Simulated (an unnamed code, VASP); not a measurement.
## Two plane-wave programs on SrP10

File INCAR:

```
ALGO = Normal
EDIFF = 1E-6
EDIFFG = -0.04
ENCUT = 600
GGA = PE
IBRION = 2
ISIF = 3
ISMEAR = 0
LASPH = T
LCHARG = F
LREAL = F
LWAVE = F
NELM = 100
NSW = 90
PREC = Accurate
SIGMA = 0.1
```

Contents of KPOINTS:

```
k-points
0
Gamma
  4 4 4
```

POSCAR

```
SrP10
1.0
    0.0000000000      4.6313922600      4.6313922600
    4.6313922600      0.0000000000      4.6313922600
    4.6313922600      4.6313922600      0.0000000000
Sr P
1 10
Direct
    0.5000000000      0.5000000000      0.5000000000
    0.2500000000      0.2500000000      0.2500000000
    0.8859832900      0.8859832900      0.8859832900
    0.8859832900      0.8859832900      0.3420501400
    0.8859832900      0.3420501400      0.8859832900
    0.3420501400      0.8859832900      0.8859832900
    0.6579498600      0.1140167100      0.1140167100
    0.1140167100      0.1140167100      0.6579498600
    0.1140167100      0.6579498600      0.1140167100
    0.1140167100      0.1140167100      0.1140167100
    0.7500000000      0.7500000000      0.7500000000
```

Input for the unnamed code:

```yaml
crystal:
  lattice:
    - [0.0, 4.63139226, 4.63139226]
    - [4.63139226, 0.0, 4.63139226]
    - [4.63139226, 4.63139226, 0.0]
  atoms:
    - { symbol: Sr, position: [0.5, 0.5, 0.5] }
    - { symbol: P, position: [0.25, 0.25, 0.25] }
    - { symbol: P, position: [0.88598329, 0.88598329, 0.88598329] }
    - { symbol: P, position: [0.88598329, 0.88598329, 0.34205014] }
    - { symbol: P, position: [0.88598329, 0.34205014, 0.88598329] }
    - { symbol: P, position: [0.34205014, 0.88598329, 0.88598329] }
    - { symbol: P, position: [0.65794986, 0.11401671, 0.11401671] }
    - { symbol: P, position: [0.11401671, 0.11401671, 0.65794986] }
    - { symbol: P, position: [0.11401671, 0.65794986, 0.11401671] }
    - { symbol: P, position: [0.11401671, 0.11401671, 0.11401671] }
    - { symbol: P, position: [0.75, 0.75, 0.75] }
basis:
  ecutwfc: 420
kpoints:
  mp_grid: { grid: [4, 4, 4] }
hamiltonian:
  xc: pbe
scf:
  occupations: { method: gaussian, width: 0.1 }
  lower_state_search: "off"
output:
  forces: true
  stress: true
  eigenvalues: true
relax:
  adjacent_minimum: "off"
  f_tol: 0.04
  max_steps: 70
  cell: { stress_tol: 0.4 }
```

Alike in both runs: task relaxation of cell and atoms; functional PBE; k mesh 4 × 4 × 4; occupations gaussian, width 0.1 eV; no spin polarisation.

```csv
,VASP,unnamed code
version,VASP 6.6.1,unnamed code
potentials or method,"VASP PAW PBE potentials, release 64 (Sr_sv, P), cutoff 600 eV","scalar-relativistic, plane waves, PAW"
valence electrons in the cell,60,60
```

```tsv
	VASP	unnamed code	unnamed code less VASP
gap on the k mesh at the Fermi level, each at its own relaxed structure (eV)	none	none	-
relaxed volume (Å³/atom)	23.17	23.12	-0.049
relaxed cell length with the largest relative difference (Å)	7.117	7.112	-0.0051
```

A gap of «none» marks a metal or a gap that the smearing closes.

Noted on VASP's run: the volume moved by over 15 %.

Time and hardware:

|  | unnamed code | VASP |
| --- | --- | --- |
| wall time | 86 s | not given |
| run on | 1 thread | 1 core |
| processor | Intel Xeon at 2.5 GHz (Skylake/Cascade Lake) | AMD EPYC 7R43 (Zen 3) |
| launch command | `dft run input.yaml --threads 1 --pin off --max-ram 2560MiB --backend cpu --events-out ev --progress --plain --runs-dir out` | `mpirun -np 1 vasp_std > vasp.out` |

Each run was timed once on a shared host, so it is rough. The unnamed code's time covers its whole relaxation, of 6 steps. The unnamed code was a development build.
